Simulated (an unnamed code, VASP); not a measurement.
## Sb: VASP beside the unnamed code

```
CELL_PARAMETERS angstrom
5.12942 0.00000 0.00000
0.00000 4.24008 0.00000
0.00000 0.00000 29.02170
ATOMIC_POSITIONS crystal
Sb 0.05942 0.00000 0.37522
Sb 0.44058 0.50000 0.37522
Sb 0.55942 0.50000 0.27947
Sb 0.94058 0.00000 0.27947
```

Alike in both runs: task single point; functional PBE; k mesh 6 × 6 × 1; occupations fermi-dirac, width 0.02 eV; no spin polarisation.

```csv
,VASP,unnamed code
version,VASP 6.6.1,unnamed code
potentials or method,"VASP PAW PBE potentials, release 64 (Sb_d_GW)","plane waves, PAW"
plane-wave cutoff (eV),400,420
valence electrons in the cell,60,60
```

The unnamed code gave:

```
rms of the force components (eV/Å) : 0.147
```

Which values does VASP return?

rms of the force components (eV/Å): 0.146.

Atom by atom the forces differ by 0.002 eV/Å (rms over components).

Spin-orbit coupling is off throughout.

Cost of the runs:

- unnamed code: 13 s of wall time on 4 threads of an Arm Neoverse V1, started by `dft run input.yaml --threads 4 --pin off --max-ram 5529MiB --backend cpu --events-out ev --progress --plain --runs-dir out`.

Each time is that of a single run on a host shared with other jobs, which can slow it. A run may also have computed things that aren't shown. The unnamed code was a development build.
